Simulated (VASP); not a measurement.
# CoO (I4/mmm) in VASP: further runs

CoO is run at these levels: PBE+U; tasks: single point.

All numbers are computed with VASP 6.6.1; they aren't measurements. Logs are shortened: lines on timing, memory, paths and dates and some standing lists are left out, and cuts for length are marked.

### 1 The cell of the first run

The structure is tetragonal, space group I4/mmm (No. 139). The conventional cell has a = 2.998 Å, b = 2.998 Å, c = 4.531 Å, α = 90.00°, β = 90.00°, γ = 90.00°. Co (site symmetry 4/mmm) has 6 O at 2.12 to 2.27 Å within 2.8 Å. O (site symmetry 4/mmm) has 6 Co at 2.12 to 2.27 Å within 2.8 Å.

### 2 Single point, PBE+U, collinear spin, ferromagnetic start

Contents of INCAR:

```
SYSTEM = CoO
PREC = Accurate
ENCUT = 520
EDIFF = 1E-6
ISMEAR = 0
SIGMA = 0.01
LREAL = .FALSE.
LASPH = .TRUE.
NELM = 150
ALGO = Normal
ISIF = 2
LWAVE = .FALSE.
LCHARG = .FALSE.
ISPIN = 2
MAGMOM = 2.84 0.26
LORBIT = 11
LMAXMIX = 4
LDAU = .TRUE.
LDAUTYPE = 2
LDAUL = 2 -1
LDAUU = 3.32 0
LDAUJ = 0 0
LDAUPRINT = 1
GGA = PE
NBANDS = 18
```

Contents of KPOINTS:

```
Automatic mesh
0
G
  16 16 16
  0 0 0
```

Contents of POSCAR:

```
CoO
1.0
   -1.4988479161      1.4988479161      2.2653714387
    1.4988479161     -1.4988479161      2.2653714387
    1.4988479161      1.4988479161     -2.2653714387
Co O
1 1
Direct
    0.0000000000      0.0000000000      0.0000000000
    0.5000000000      0.5000000000      0.0000000000
```

Potentials or basis: VASP PAW PBE potentials, release 64 (Co, O).

On the command line:

```bash
cat potpaw_PBE.64/Co/POTCAR potpaw_PBE.64/O/POTCAR > POTCAR
mpirun -np 1 vasp_std > vasp.out
```

OUTCAR:

```text
SYSTEM = CoO
   PREC = Accurate
   ENCUT = 520
   EDIFF = 1E-6
   ISMEAR = 0
   LREAL = .FALSE.
   LASPH = .TRUE.
   NELM = 150
   ISIF = 2
   ISPIN = 2
   LORBIT = 11
   GGA = PE

 ion  position               nearest neighbor table
   1  0.000  0.000  0.000-   2 2.12   2 2.12   2 2.12   2 2.12   2 2.27   2 2.27
   2  0.500  0.500  0.000-   1 2.12   1 2.12   1 2.12   1 2.12   1 2.27   1 2.27

  LATTYP: Found a body centered tetragonal cell.
 ALAT       =     2.9976958322
 C/A-ratio  =     1.5114084720

  Lattice vectors:

 A1 = (  -1.4988479161,   1.4988479161,   2.2653714387)
 A2 = (   1.4988479161,  -1.4988479161,   2.2653714387)
 A3 = (   1.4988479161,   1.4988479161,  -2.2653714387)

Analysis of symmetry for initial positions (statically):
=====================================================================
 Subroutine PRICEL returns:
 Original cell was already a primitive cell.

 Routine SETGRP: Setting up the symmetry group for a
 body centered tetragonal supercell.

 Subroutine GETGRP returns: Found 16 space group operations
 (whereof 16 operations were pure point group operations)
 out of a pool of 16 trial point group operations.

The static configuration has the point symmetry D_4h.

Analysis of symmetry for dynamics (positions and initial velocities):
=====================================================================
 Subroutine PRICEL returns:
 Original cell was already a primitive cell.

 Routine SETGRP: Setting up the symmetry group for a
 body centered tetragonal supercell.

 Subroutine GETGRP returns: Found 16 space group operations
 (whereof 16 operations were pure point group operations)
 out of a pool of 16 trial point group operations.

The dynamic configuration has the point symmetry D_4h.

Analysis of structural, dynamic, and magnetic symmetry:
=====================================================================
 Subroutine PRICEL returns:
 Original cell was already a primitive cell.

 Routine SETGRP: Setting up the symmetry group for a
 body centered tetragonal supercell.

 Subroutine GETGRP returns: Found 16 space group operations
 (whereof 16 operations were pure point group operations)
 out of a pool of 16 trial point group operations.

The overall configuration has the point symmetry D_4h.

 Subroutine INISYM returns: Found 16 space group operations
 (whereof 16 operations are pure point group operations),
 and found     1 'primitive' translations

----------------------------------------------------------------------------------------

                                     Primitive cell

  volume of cell :      20.3570

  direct lattice vectors                    reciprocal lattice vectors
    -1.498847916  1.498847916  2.265371439     0.000000000  0.333589549  0.220714357
     1.498847916 -1.498847916  2.265371439     0.333589549  0.000000000  0.220714357
     1.498847916  1.498847916 -2.265371439     0.333589549  0.333589549  0.000000000

  length of vectors
     3.102418074  3.102418074  3.102418074     0.399996018  0.399996018  0.471766864

  position of ions in fractional coordinates (direct lattice)
     0.000000000  0.000000000  0.000000000
     0.500000000  0.500000000  0.000000000

  ion indices of the primitive-cell ions
   primitive index   ion index
                 1           1
                 2           2

----------------------------------------------------------------------------------------

 KPOINTS: Automatic mesh

Automatic generation of k-mesh.
 Grid dimensions read from file:
 generate k-points for:   16   16   16

 Generating k-lattice:

  Cartesian coordinates                     Fractional coordinates (reciprocal lattice)
     0.000000000  0.020849347  0.013794647     0.062500000 -0.000000000  0.000000000
     0.020849347  0.000000000  0.013794647    -0.000000000  0.062500000  0.000000000
     0.020849347  0.020849347  0.000000000     0.000000000  0.000000000  0.062500000

  Length of vectors
     0.024999751  0.024999751  0.029485429

  Shift w.r.t. Gamma in fractional coordinates (k-lattice)
     0.000000000  0.000000000  0.000000000

 Subroutine IBZKPT returns following result:
 ===========================================

 Found    349 irreducible k-points:

 Following reciprocal coordinates:
            Coordinates               Weight
  0.000000  0.000000  0.000000      1.000000
  0.062500  0.000000 -0.000000      8.000000
  0.125000  0.000000 -0.000000      8.000000
  0.187500  0.000000 -0.000000      8.000000
  0.250000  0.000000 -0.000000      8.000000
  0.312500  0.000000  0.000000      8.000000
[... 16 lines left out ...]
 -0.125000  0.062500  0.000000     16.000000
 -0.062500  0.062500  0.000000      4.000000
 [... further k-points ...]
   k-points           NKPTS =    349   k-points in BZ     NKDIM =    349   number of bands    NBANDS=     18
   number of dos      NEDOS =    301   number of ions     NIONS =      2
   total plane-waves  NPLWV =  13824
   dimension x,y,z NGX =    24 NGY =   24 NGZ =   24
   dimension x,y,z NGXF=    48 NGYF=   48 NGZF=   48
   ions per type =               1   1
   NGX,Y,Z   is equivalent  to a cutoff of  12.86, 12.86, 12.86 a.u.
   NGXF,Y,Z  is equivalent  to a cutoff of  25.72, 25.72, 25.72 a.u.
 SYSTEM =  CoO
   PREC   = accura    normal or accurate (medium, high low for compatibility)
   ISTART =      0    job   : 0-new  1-cont  2-samecut
   ICHARG =      2    charge: 1-file 2-atom 10-const
   ISPIN  =      2    spin polarized calculation?
   LNONCOLLINEAR =      F non collinear calculations
   LSORBIT =      F    spin-orbit coupling
   LASPH  =      T    aspherical Exc in radial PAW
   ENCUT  =  520.0 eV  38.22 Ry    6.18 a.u.   5.77  5.77  5.77*2*pi/ulx,y,z
   NELM   =    150;   NELMIN=  2; NELMDL= -5     # of ELM steps
   EDIFF  = 0.1E-05   stopping-criterion for ELM
   LREAL  =      F    real-space projection
[... 7 lines left out ...]
   TEBEG  =    0.0;   TEEND  =   0.0 temperature during run
   PSTRESS=    0.0 pullay stress
   NELECT =      15.0000    total number of electrons
   NUPDOWN=      -1.0000    fix difference up-down
   EMIN   =  10.00;   EMAX   =-10.00  energy-range for DOS
   EFERMI =   0.00;   METHOD = LEGACY
   ISMEAR =     0;   SIGMA  =   0.01  broadening in eV -4-tet -1-fermi 0-gaus
   EFERMI_NEDOS =   21; number of points for ismear=-14 and -15
   IALGO  =     38    algorithm
   IMIX   =      4    mixing-type and parameters
     AMIX     =   0.40;   BMIX     =  1.00
     AMIX_MAG =   1.60;   BMIX_MAG =  1.00
  volume/ion in A,a.u.               =      10.18        68.69
  Fermi-wavevector in a.u.,A,eV,Ry     =   1.478656  2.794254 29.748087  2.186423
  Thomas-Fermi vector in A             =   2.592910
   LORBIT       =     11    0 simple, 1 ext, 2 COOP (PROOUT), +10 PAW based schemes
 LDA+U is selected, type is set to LDAUTYPE =  2
   angular momentum for each species LDAUL =     2   -1
   U (eV)           for each species LDAUU =   3.3  0.0
   J (eV)           for each species LDAUJ =   0.0  0.0
   GGA     = PE    functional components
   LHFCALC =     F    Hartree Fock is set to
   AEXX    =    0.0000 exact exchange contribution
   IVDW    =     0    specifies the selected vdW correction
   LEPSILON=     F    determine dielectric tensor
   LRPA    =     F    only Hartree local field effects (RPA)
 spin polarized calculation
 Gauss-broadening in eV      SIGMA  =   0.01
  energy-cutoff  :      520.00
  volume of cell :       20.36
 maximum number of plane-waves:       568
   NGX = 11   NGY = 11   NGZ = 11

atom =   1  type =  1  l = 2

 onsite density matrix

spin component  1

  1.0146  0.0000 -0.0000  0.0000  0.0000
  0.0000  0.9651 -0.0000  0.0000  0.0000
 -0.0000 -0.0000  0.9985 -0.0000  0.0000
  0.0000  0.0000 -0.0000  0.9651 -0.0000
  0.0000  0.0000  0.0000 -0.0000  0.9717

spin component  2

  0.1640  0.0000  0.0000  0.0000  0.0000
  0.0000  0.9591 -0.0000  0.0000  0.0000
  0.0000 -0.0000  0.0937 -0.0000  0.0000
  0.0000  0.0000 -0.0000  0.9591 -0.0000
  0.0000  0.0000  0.0000 -0.0000  0.0420

 occupancies and eigenvectors

  o =  0.0420  v =  0.0000  0.0000  0.0000  0.0000  0.0000  0.0000 -0.0000 -0.0000  0.0000  1.0000      0.0000  0.0000  0.0000  0.0000  0.0000  0.0000  0.0000  0.0000  0.0000  0.0000
  o =  0.0937  v =  0.0000  0.0000  0.0000  0.0000  0.0000  0.0000 -0.0000 -1.0000  0.0000 -0.0000      0.0000  0.0000  0.0000  0.0000  0.0000  0.0000  0.0000  0.0000  0.0000  0.0000
  o =  0.1640  v =  0.0000  0.0000  0.0000  0.0000  0.0000  1.0000  0.0000  0.0000  0.0000  0.0000      0.0000  0.0000  0.0000  0.0000  0.0000  0.0000  0.0000  0.0000  0.0000  0.0000
  o =  0.9591  v =  0.0000  0.0000  0.0000  0.0000  0.0000  0.0000 -0.9178 -0.0000  0.3970 -0.0000      0.0000  0.0000  0.0000  0.0000  0.0000  0.0000  0.0000  0.0000  0.0000  0.0000
  o =  0.9591  v =  0.0000  0.0000  0.0000  0.0000  0.0000  0.0000 -0.3970 -0.0000 -0.9178 -0.0000      0.0000  0.0000  0.0000  0.0000  0.0000  0.0000  0.0000  0.0000  0.0000  0.0000
  o =  0.9651  v =  0.0000 -0.3566  0.0000  0.9343 -0.0000  0.0000  0.0000  0.0000  0.0000  0.0000      0.0000  0.0000  0.0000  0.0000  0.0000  0.0000  0.0000  0.0000  0.0000  0.0000
  o =  0.9651  v =  0.0000  0.9343 -0.0000  0.3566 -0.0000  0.0000  0.0000  0.0000  0.0000  0.0000      0.0000  0.0000  0.0000  0.0000  0.0000  0.0000  0.0000  0.0000  0.0000  0.0000
  o =  0.9717  v =  0.0000  0.0000  0.0000 -0.0000 -1.0000  0.0000  0.0000  0.0000  0.0000  0.0000      0.0000  0.0000  0.0000  0.0000  0.0000  0.0000  0.0000  0.0000  0.0000  0.0000
  o =  0.9985  v =  0.0000 -0.0000 -1.0000 -0.0000 -0.0000  0.0000  0.0000  0.0000  0.0000  0.0000      0.0000  0.0000  0.0000  0.0000  0.0000  0.0000  0.0000  0.0000  0.0000  0.0000
  o =  1.0146  v =  1.0000  0.0000  0.0000  0.0000  0.0000  0.0000  0.0000  0.0000  0.0000  0.0000      0.0000  0.0000  0.0000  0.0000  0.0000  0.0000  0.0000  0.0000  0.0000  0.0000

 number of electron      15.0000002 magnetization       2.9999108

 Free energy of the ion-electron system (eV)
  ---------------------------------------------------
  ext. energy  EPLUGINS =         0.00000000
  ---------------------------------------------------
  free energy    TOTEN  =       -11.93381560 eV

  energy without entropy =      -11.93381560  energy(sigma->0) =      -11.93381560

 E-fermi :   6.6441     XC(G=0): -12.0489

 val. band max:        6.5908149322   @ k =   0.5000   0.0000  -0.0000
 cond. band min:       6.7132038621   @ k =   0.5000   0.5000   0.5000
 fundamental gap:      0.1223889298
 Fermi energy:         6.6440713110

 spin component 1

 k-point     1 :       0.0000    0.0000    0.0000
  band No.  band energies     occupation
      1     -12.3311      1.00000
      2       1.3481      1.00000
      3       1.7846      1.00000
      4       2.5179      1.00000
      5       3.2813      1.00000
      6       3.2813      1.00000
[... 10 lines left out ...]
     17      28.3603      0.00000
     18      28.8638      0.00000
[... 463 lines left out ...]
 k-point    24 :      -0.0625    0.0625    0.0000
  band No.  band energies     occupation
      1     -12.2763      1.00000
      2       1.3408      1.00000
      3       1.5694      1.00000
      4       2.4796      1.00000
      5       3.2174      1.00000
      6       3.2515      1.00000
[... 10 lines left out ...]
     17      28.8690      0.00000
     18      29.2055      0.00000

 [... further k-points ...]

 spin component 2

 k-point     1 :       0.0000    0.0000    0.0000
  band No.  band energies     occupation
      1     -11.9320      1.00000
      2       4.7594      1.00000
      3       4.7594      1.00000
      4       4.8547      1.00000
      5       4.8547      1.00000
      6       5.1733      1.00000
[... 10 lines left out ...]
     17      29.5977      0.00000
     18      32.0476      0.00000
[... 463 lines left out ...]
 k-point    24 :      -0.0625    0.0625    0.0000
  band No.  band energies     occupation
      1     -11.8778      1.00000
      2       4.3689      1.00000
      3       4.5133      1.00000
      4       4.7227      1.00000
      5       4.7426      1.00000
      6       5.4316      1.00000
[... 10 lines left out ...]
     17      30.3923      0.00000
     18      32.2703      0.00000

 [... further k-points ...]

------------------------ aborting loop because EDIFF is reached ----------------------------------------

  FORCE on cell =-STRESS in cart. coord.  units (eV):
  Direction    XX          YY          ZZ          XY          YZ          ZX
  --------------------------------------------------------------------------------------
  -------------------------------------------------------------------------------------
  Total       -0.4665630     -0.4665630     -0.3397972      0.0000000      0.0000000     -0.0000000
  in kB      -36.7203104    -36.7203104    -26.7433495      0.0000000      0.0000000     -0.0000000
  external PRESSURE =     -33.3946568 kB  Pullay stress =       0.0000000 kB

 VOLUME and BASIS-vectors are now :
 -----------------------------------------------------------------------------
  energy-cutoff  :      520.00
  volume of cell :       20.36
      direct lattice vectors                 reciprocal lattice vectors
    -1.498847916  1.498847916  2.265371439     0.000000000  0.333589549  0.220714357
     1.498847916 -1.498847916  2.265371439     0.333589549  0.000000000  0.220714357
     1.498847916  1.498847916 -2.265371439     0.333589549  0.333589549  0.000000000

 POSITION                                       TOTAL-FORCE (eV/Angst)
 -----------------------------------------------------------------------------------
      0.00000      0.00000      0.00000        -0.000000      0.000000      0.000000
      0.00000      0.00000      2.26537         0.000000     -0.000000      0.000000
 -----------------------------------------------------------------------------------
    total drift:                               -0.000000      0.000000     -0.000000

  FREE ENERGIE OF THE ION-ELECTRON SYSTEM (eV)
  ---------------------------------------------------
  free  energy   TOTEN  =       -11.9338156033 eV

  energy  without entropy=      -11.9338156033  energy(sigma->0) =      -11.93381560

 total charge

# of ion       s       p       d       tot
------------------------------------------
    1        0.291   0.339   7.110   7.740
    2        1.551   3.439   0.000   4.990
--------------------------------------------------
tot          1.842   3.778   7.110  12.730

 magnetization (x)

# of ion       s       p       d       tot
------------------------------------------
    1        0.023   0.018   2.695   2.736
    2        0.021   0.192   0.000   0.213
--------------------------------------------------
tot          0.044   0.210   2.695   2.949
```

Wall time 5.2 min (1 thread of Intel Xeon Platinum 8259CL at 2.50GHz (Skylake/Cascade Lake), shared host); peak memory 0.31 GiB.

What came out:

```yaml
Free_energy: -11.9338 eV
Pressure: -3.3 GPa
Band_gap_on_the_k_mesh: 0.12 eV (least direct gap 1.04 eV)
Net_moment: 3.00 μB per cell
Site_moments: Co +2.74; O +0.21 μB
Valence_electrons_inside_the_program's_atomic_spheres: Co 7.74; O 4.99
```

Stress tensor (GPa, compression positive):
```
-3.67  0.00  0.00
 0.00 -3.67  0.00
 0.00  0.00 -2.67
```

Eigenvalues of the final occupation matrices:
```tsv
site	spin	trace	eigenvalues
site 1 d	1	4.92	0.97 0.97 0.97 1.00 1.01
site 1 d	2	2.22	0.04 0.09 0.16 0.96 0.96
```

Caveat: the cell stands under tension; a cell with one magnetic atom can't hold antiferromagnetic order, which such compounds often take.

### 3 Single point, PBE+U, collinear spin, ferromagnetic start

This run uses another cell than the first one, of 9.58 Å³/atom.

Contents of INCAR:

```
  PREC = Accurate
  ENCUT = 1340
  EDIFF = 1E-6
  ISMEAR = 0
  SIGMA = 0.1
  LREAL = False
  LASPH = True
  NELM = 200
  ALGO = Normal
  ISIF = 2
  LWAVE = False
  LCHARG = False
  ISPIN = 2
  MAGMOM = 3 0
  LORBIT = 11
  LMAXMIX = 4
  LDAU = True
  LDAUTYPE = 2
  LDAUL = 2 -1
  LDAUU = 3.32 0
  LDAUJ = 0 0
  LDAUPRINT = 1
  GGA = PE
  NBANDS = 22
  GGA_COMPAT = False
```

Contents of KPOINTS:

```
regular mesh
0
Gamma
  8 8 8
```

Contents of POSCAR:

```
CoO
1.0
   -1.5080001529      1.5080001529      2.1072499549
    1.5080001529     -1.5080001529      2.1072499549
    1.5080001529      1.5080001529     -2.1072499549
Co O
1 1
Direct
    0.0000000000      0.0000000000      0.0000000000
    0.5000000000      0.5000000000      0.0000000000
```

Potentials or basis: VASP PAW PBE potentials, release 64 (Co_sv, O_h).

On the command line:

```bash
cat potpaw_PBE.64/Co_sv/POTCAR potpaw_PBE.64/O_h/POTCAR > POTCAR
mpirun -np 1 vasp_std > vasp.out
```

Wall time 3.2 min (1 thread of Intel Xeon Platinum 8259CL at 2.50GHz (Skylake/Cascade Lake), shared host); peak memory 0.34 GiB.

It converged, with:

- Free energy: -11.2472 eV
- Pressure: 2.3 GPa
- Band gap on the k mesh: zero (filled and empty bands overlap)
- Net moment: 3.00 μB per cell
- Site moments: Co +2.70; O +0.19 μB
- Valence electrons inside the program's atomic spheres: Co 14.88; O 3.35

Stress tensor (GPa, compression positive):
```
 4.78  0.00  0.00
 0.00  4.78  0.00
 0.00  0.00 -2.79
```

Levels at points of the mesh, in eV from the Fermi level:
Spin up:
```
           k point  band 11  band 12  band 13  band 14  band 15  band 16
(0.00, 0.00, 0.00)    -3.08    -2.93    -2.93     1.02    16.79    17.55
(0.50, 0.00, 0.00)    -2.90    -0.63    -0.55     5.03     9.43    13.26
(0.50, 0.50, 0.00)    -3.95    -3.93    -3.02     5.77     9.92    11.13
(0.50, 0.50, 0.50)    -4.24    -3.96    -3.96     5.82     9.98    11.30
```
Spin down:
| k point | band 6 | band 7 | band 8 | band 9 | band 10 | band 11 | band 12 | band 13 | band 14 | band 15 |
| --- | --- | --- | --- | --- | --- | --- | --- | --- | --- | --- |
| (0.00, 0.00, 0.00) | -2.59 | -2.49 | -2.49 | -2.43 | -1.04 | -1.04 | 0.94 | 1.54 | 1.59 | 16.61 |
| (0.50, 0.00, 0.00) | -7.71 | -4.52 | -4.30 | -1.32 | 0.06 | 0.22 | 3.52 | 4.00 | 5.27 | 10.19 |
| (0.50, 0.50, 0.00) | -6.44 | -3.89 | -3.73 | -2.20 | -1.35 | 0.26 | 1.54 | 2.48 | 6.70 | 10.28 |
| (0.50, 0.50, 0.50) | -6.48 | -3.83 | -3.83 | -3.45 | 0.25 | 0.25 | 1.91 | 2.17 | 6.72 | 10.40 |

Eigenvalues of the final occupation matrices:
```
    site  spin  trace               eigenvalues
site 1 d     1   4.69  0.92 0.93 0.93 0.95 0.96
site 1 d     2   2.01  0.09 0.11 0.45 0.45 0.91
```

Caveat: the stress differs along the axes, from -3 to 5 GPa; a cell with one magnetic atom can't hold antiferromagnetic order, which such compounds often take.
